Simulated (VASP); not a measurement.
# KI (Pm-3m) in VASP: further runs

The runs below take KI through single point, with PBE, r2SCAN.

Everything below comes from runs of VASP 6.6.1. Logs are shortened: lines on timing, memory, paths and dates and some standing lists are left out, and cuts for length are marked.

### 1 The cell of the first run

It takes space group Pm-3m (No. 221, cubic). Conventional cell: a = 4.291 Å, b = 4.291 Å, c = 4.291 Å, α = 90.00°, β = 90.00°, γ = 90.00°. Within 4.9 Å of K (site symmetry m-3m) lie 8 I at 3.72 Å and 6 K at 4.29 Å. I (site symmetry m-3m) has 8 K at 3.72 Å and 6 I at 4.29 Å within 4.9 Å.

### 2 Single point, PBE

Input file INCAR:

```
PREC     = Accurate       # precision mode
ENCUT    = 500            # plane-wave cutoff, eV
EDIFF    = 1E-6           # SCF threshold, eV
ISMEAR   = 0              # smearing method
SIGMA    = 0.01           # smearing width, eV
LREAL    = F              # projectors in reciprocal space
LASPH    = T              # aspherical terms in the spheres
NELM     = 120            # most SCF steps
ALGO     = Normal         # electronic algorithm
ISIF     = 2              # what is computed and relaxed
LWAVE    = F              # write WAVECAR
LCHARG   = F              # write CHGCAR
GGA      = PE             # functional
NBANDS   = 15             # bands
GGA_COMPAT= F
```

Input file KPOINTS:

```
regular mesh
0
Gamma
  2 2 2
```

Input file POSCAR:

```
KI
1.0
    4.2909401558      0.0000000000      0.0000000000
    0.0000000000      4.2909401558      0.0000000000
    0.0000000000      0.0000000000      4.2909401558
K I
1 1
Direct
    0.0000000000      0.0000000000      0.0000000000
    0.5000000000      0.5000000000      0.5000000000
```

Potentials or basis: VASP PAW PBE potentials, release 64 (K_sv, I).

Started as:

```console
$ cat potpaw_PBE.64/K_sv/POTCAR potpaw_PBE.64/I/POTCAR > POTCAR
$ mpirun -np 1 vasp_std > vasp.out
```

OUTCAR:

```text
PREC = Accurate
   ENCUT = 500
   EDIFF = 1E-6
   ISMEAR = 0
   LREAL = F
   LASPH = T
   NELM = 120
   ISIF = 2
   GGA = PE

 ion  position               nearest neighbor table
   1  0.000  0.000  0.000-
   2  0.500  0.500  0.500-

  LATTYP: Found a simple cubic cell.
 ALAT       =     4.2909401558

  Lattice vectors:

 A1 = (   4.2909401558,   0.0000000000,   0.0000000000)
 A2 = (   0.0000000000,   4.2909401558,   0.0000000000)
 A3 = (   0.0000000000,   0.0000000000,   4.2909401558)

Analysis of symmetry for initial positions (statically):
=====================================================================
 Subroutine PRICEL returns:
 Original cell was already a primitive cell.

 Routine SETGRP: Setting up the symmetry group for a
 simple cubic supercell.

 Subroutine GETGRP returns: Found 48 space group operations
 (whereof 48 operations were pure point group operations)
 out of a pool of 48 trial point group operations.

The static configuration has the point symmetry O_h .

Analysis of symmetry for dynamics (positions and initial velocities):
=====================================================================
 Subroutine PRICEL returns:
 Original cell was already a primitive cell.

 Routine SETGRP: Setting up the symmetry group for a
 simple cubic supercell.

 Subroutine GETGRP returns: Found 48 space group operations
 (whereof 48 operations were pure point group operations)
 out of a pool of 48 trial point group operations.

The dynamic configuration has the point symmetry O_h .

 Subroutine INISYM returns: Found 48 space group operations
 (whereof 48 operations are pure point group operations),
 and found     1 'primitive' translations

----------------------------------------------------------------------------------------

                                     Primitive cell

  volume of cell :      79.0055

  direct lattice vectors                    reciprocal lattice vectors
     4.290940156  0.000000000  0.000000000     0.233049160  0.000000000  0.000000000
     0.000000000  4.290940156  0.000000000     0.000000000  0.233049160  0.000000000
     0.000000000  0.000000000  4.290940156     0.000000000  0.000000000  0.233049160

  length of vectors
     4.290940156  4.290940156  4.290940156     0.233049160  0.233049160  0.233049160

  position of ions in fractional coordinates (direct lattice)
     0.000000000  0.000000000  0.000000000
     0.500000000  0.500000000  0.500000000

  ion indices of the primitive-cell ions
   primitive index   ion index
                 1           1
                 2           2

----------------------------------------------------------------------------------------

 KPOINTS: regular mesh

Automatic generation of k-mesh.
 Grid dimensions read from file:
 generate k-points for:    2    2    2

 Generating k-lattice:

  Cartesian coordinates                     Fractional coordinates (reciprocal lattice)
     0.116524580  0.000000000  0.000000000     0.500000000  0.000000000  0.000000000
     0.000000000  0.116524580  0.000000000     0.000000000  0.500000000  0.000000000
     0.000000000  0.000000000  0.116524580     0.000000000  0.000000000  0.500000000

  Length of vectors
     0.116524580  0.116524580  0.116524580

  Shift w.r.t. Gamma in fractional coordinates (k-lattice)
     0.000000000  0.000000000  0.000000000

 Subroutine IBZKPT returns following result:
 ===========================================

 Found      4 irreducible k-points:

 Following reciprocal coordinates:
            Coordinates               Weight
  0.000000  0.000000  0.000000      1.000000
  0.500000  0.000000  0.000000      3.000000
  0.500000  0.500000  0.000000      3.000000
  0.500000  0.500000  0.500000      1.000000
   k-points           NKPTS =      4   k-points in BZ     NKDIM =      4   number of bands    NBANDS=     15
   number of dos      NEDOS =    301   number of ions     NIONS =      2
   total plane-waves  NPLWV =  32768
   dimension x,y,z NGX =    32 NGY =   32 NGZ =   32
   dimension x,y,z NGXF=    64 NGYF=   64 NGZF=   64
   ions per type =               1   1
   NGX,Y,Z   is equivalent  to a cutoff of  12.40, 12.40, 12.40 a.u.
   NGXF,Y,Z  is equivalent  to a cutoff of  24.80, 24.80, 24.80 a.u.
 SYSTEM =  unknown system
   PREC   = accura    normal or accurate (medium, high low for compatibility)
   ISTART =      0    job   : 0-new  1-cont  2-samecut
   ICHARG =      2    charge: 1-file 2-atom 10-const
   ISPIN  =      1    spin polarized calculation?
   LNONCOLLINEAR =      F non collinear calculations
   LSORBIT =      F    spin-orbit coupling
   LASPH  =      T    aspherical Exc in radial PAW
   ENCUT  =  500.0 eV  36.75 Ry    6.06 a.u.   7.82  7.82  7.82*2*pi/ulx,y,z
   NELM   =    120;   NELMIN=  2; NELMDL= -5     # of ELM steps
   EDIFF  = 0.1E-05   stopping-criterion for ELM
   LREAL  =      F    real-space projection
   EDIFFG = 0.1E-04   stopping-criterion for IOM
   NSW    =      0    number of steps for IOM
   IBRION =     -1    ionic relax: 0-MD 1-quasi-New 2-CG
   NFREE  =      0    steps in history (QN), initial steepest desc. (CG)
   ISIF   =      2    stress and relaxation
   ISYM   =      2    0-nonsym 1-usesym 2-fastsym
   POTIM  = 0.5000    time-step for ionic-motion
   TEBEG  =    0.0;   TEEND  =   0.0 temperature during run
   PSTRESS=    0.0 pullay stress
   NELECT =      16.0000    total number of electrons
   NUPDOWN=      -1.0000    fix difference up-down
   EMIN   =  10.00;   EMAX   =-10.00  energy-range for DOS
   EFERMI =   0.00;   METHOD = LEGACY
   ISMEAR =     0;   SIGMA  =   0.01  broadening in eV -4-tet -1-fermi 0-gaus
   EFERMI_NEDOS =   21; number of points for ismear=-14 and -15
   IALGO  =     38    algorithm
   IMIX   =      4    mixing-type and parameters
     AMIX     =   0.40;   BMIX     =  1.00
     AMIX_MAG =   1.60;   BMIX_MAG =  1.00
  volume/ion in A,a.u.               =      39.50       266.58
  Fermi-wavevector in a.u.,A,eV,Ry     =   0.961381  1.816747 12.575241  0.924254
  Thomas-Fermi vector in A             =   2.090748
   LORBIT       =      0    0 simple, 1 ext, 2 COOP (PROOUT), +10 PAW based schemes
   GGA     = PE    functional components
   LHFCALC =     F    Hartree Fock is set to
   AEXX    =    0.0000 exact exchange contribution
   IVDW    =     0    specifies the selected vdW correction
   LEPSILON=     F    determine dielectric tensor
   LRPA    =     F    only Hartree local field effects (RPA)
 non-spin polarized calculation
 Gauss-broadening in eV      SIGMA  =   0.01
  energy-cutoff  :      500.00
  volume of cell :       79.01
 maximum number of plane-waves:      2008
 NGX is ok and might be reduce to    32
   NGX = 15   NGY = 15   NGZ = 15

 number of electron      16.0000003 magnetization

 Free energy of the ion-electron system (eV)
  ---------------------------------------------------
  ext. energy  EPLUGINS =         0.00000000
  ---------------------------------------------------
  free energy    TOTEN  =        -5.00652066 eV

  energy without entropy =       -5.00652066  energy(sigma->0) =       -5.00652066

 E-fermi :   1.1168     XC(G=0):  -7.6463

 val. band max:        1.0611266979   @ k =   0.5000   0.5000   0.0000
 cond. band min:       4.2915137613   @ k =   0.0000   0.0000   0.0000
 fundamental gap:      3.2303870634
 Fermi energy:         1.1168495557

 k-point     1 :       0.0000    0.0000    0.0000
  band No.  band energies     occupation
      1     -28.5892      2.00000
      2     -12.0391      2.00000
      3     -12.0391      2.00000
      4     -12.0391      2.00000
      5     -10.0592      2.00000
      6       0.6898      2.00000
      7       0.6898      2.00000
      8       0.6898      2.00000
      9       4.2915      0.00000
     10       5.7035      0.00000
     11       5.7035      0.00000
     12       9.2373      0.00000
     13       9.2373      0.00000
     14       9.2373      0.00000
     15      11.3965      0.00000

 k-point     2 :       0.5000    0.0000    0.0000
  band No.  band energies     occupation
      1     -28.5846      2.00000
      2     -12.1885      2.00000
      3     -12.0279      2.00000
      4     -12.0279      2.00000
      5      -9.7635      2.00000
      6      -1.2707      2.00000
      7       0.7638      2.00000
      8       0.7638      2.00000
      9       6.4634      0.00000
     10       7.0703      0.00000
     11       8.0114      0.00000
     12       8.0532      0.00000
     13       9.5321      0.00000
     14       9.5439      0.00000
     15       9.6533      0.00000

 k-point     3 :       0.5000    0.5000    0.0000
  band No.  band energies     occupation
      1     -28.5802      2.00000
      2     -12.1203      2.00000
      3     -12.1203      2.00000
      4     -12.0196      2.00000
      5      -9.7031      2.00000
      6      -0.6786      2.00000
      7      -0.6786      2.00000
      8       1.0611      2.00000
      9       4.8391      0.00000
     10       6.6401      0.00000
     11       7.6820      0.00000
     12       7.6820      0.00000
     13      10.0395      0.00000
     14      10.0395      0.00000
     15      10.2403      0.00000

 k-point     4 :       0.5000    0.5000    0.5000
  band No.  band energies     occupation
      1     -28.5760      2.00000
      2     -12.1025      2.00000
      3     -12.1025      2.00000
      4     -12.1025      2.00000
      5      -9.5265      2.00000
      6      -0.6230      2.00000
      7      -0.6230      2.00000
      8      -0.6230      2.00000
      9       6.5768      0.00000
     10       6.5768      0.00000
     11       6.5768      0.00000
     12       9.7285      0.00000
     13       9.7285      0.00000
     14       9.7285      0.00000
     15      10.0176      0.00000

------------------------ aborting loop because EDIFF is reached ----------------------------------------

  FORCE on cell =-STRESS in cart. coord.  units (eV):
  Direction    XX          YY          ZZ          XY          YZ          ZX
  --------------------------------------------------------------------------------------
  -------------------------------------------------------------------------------------
  Total        1.1615291      1.1615291      1.1615291      0.0000000     -0.0000000     -0.0000000
  in kB       23.5550114     23.5550114     23.5550114      0.0000000     -0.0000000     -0.0000000
  external PRESSURE =      23.5550114 kB  Pullay stress =       0.0000000 kB

 VOLUME and BASIS-vectors are now :
 -----------------------------------------------------------------------------
  energy-cutoff  :      500.00
  volume of cell :       79.01
      direct lattice vectors                 reciprocal lattice vectors
     4.290940156  0.000000000  0.000000000     0.233049160  0.000000000  0.000000000
     0.000000000  4.290940156  0.000000000     0.000000000  0.233049160  0.000000000
     0.000000000  0.000000000  4.290940156     0.000000000  0.000000000  0.233049160

 POSITION                                       TOTAL-FORCE (eV/Angst)
 -----------------------------------------------------------------------------------
      0.00000      0.00000      0.00000         0.000000      0.000000      0.000000
      2.14547      2.14547      2.14547         0.000000      0.000000      0.000000
 -----------------------------------------------------------------------------------
    total drift:                                0.000000      0.000000     -0.000000

  FREE ENERGIE OF THE ION-ELECTRON SYSTEM (eV)
  ---------------------------------------------------
  free  energy   TOTEN  =        -5.0065206562 eV

  energy  without entropy=       -5.0065206562  energy(sigma->0) =       -5.00652066
```

It took 11 s on 1 thread of Intel Xeon Platinum 8375C at 2.90GHz (Ice Lake), shared host; peak memory 0.17 GiB.

Results:

* Free energy: -5.0065 eV
* Pressure: 2.4 GPa
* Band gap on the k mesh: 3.23 eV (least direct gap 3.60 eV)

Caveat: the k points lie up to 0.73 Å⁻¹ apart; spin-orbit coupling is left out, which moves the levels of the heavy elements.

### 3 Single point, r2SCAN

POSCAR is that of step 2.

Input file INCAR.step1:

```
PREC = Accurate ; ENCUT = 550
ISMEAR = 0 ; SIGMA = 0.01
LREAL = False ; LASPH = True
NELM = 120 ; NBANDS = 15
GGA = PE ; ALGO = Normal
EDIFF = 1E-5 ; LWAVE = True
LCHARG = False ; GGA_COMPAT = False
```

Input file INCAR.step2:

```
PREC = Accurate ; ENCUT = 550
EDIFF = 1E-6 ; ISMEAR = 0
SIGMA = 0.01 ; LREAL = False
LASPH = True ; NELM = 120
ALGO = Normal ; ISIF = 2
LWAVE = False ; LCHARG = True
METAGGA = R2SCAN ; LMIXTAU = True
LELF = True ; LVHAR = True
NBANDS = 15 ; ISTART = 1
GGA_COMPAT = False
```

KPOINTS is that of step 2.

Potentials or basis: VASP PAW PBE potentials, release 64 (K_sv, I).

Started as:

```console
$ cat potpaw_PBE.64/K_sv/POTCAR potpaw_PBE.64/I/POTCAR > POTCAR
$ cp INCAR.step1 INCAR
$ mpirun -np 1 vasp_std > vasp.out
$ cp INCAR.step2 INCAR
$ mpirun -np 1 vasp_std > vasp.out
```

Run time: 45 s. Hardware: 1 thread of Intel Xeon Platinum 8375C at 2.90GHz (Ice Lake), shared host; peak memory 0.21 GiB.

The run converged. Its results:

```
Free energy            : -33.4758 eV
Pressure               : 1.8 GPa
Band gap on the k mesh : 3.94 eV (least direct gap 4.30 eV)
```

Levels at points of the mesh, in eV from the valence-band top:
| k point | band 5 | band 6 | band 7 | band 8 | band 9 | band 10 | band 11 | band 12 |
| --- | --- | --- | --- | --- | --- | --- | --- | --- |
| (0.00, 0.00, 0.00) | -11.45 | -0.38 | -0.38 | -0.38 | 3.94 | 5.14 | 5.14 | 8.92 |
| (0.50, 0.00, 0.00) | -11.14 | -2.34 | -0.30 | -0.30 | 6.06 | 6.55 | 7.58 | 7.66 |
| (0.50, 0.50, 0.00) | -11.07 | -1.77 | -1.77 | 0.00 | 4.30 | 6.26 | 7.26 | 7.26 |
| (0.50, 0.50, 0.50) | -10.88 | -1.70 | -1.70 | -1.70 | 6.02 | 6.02 | 6.02 | 9.47 |

Caveat: the k points lie up to 0.73 Å⁻¹ apart; the PAW data sets were made with another functional, which shifts forces and pressure a little; spin-orbit coupling is left out, which moves the levels of the heavy elements. A k mesh can miss the band edges.

[end of part 1 of 2]
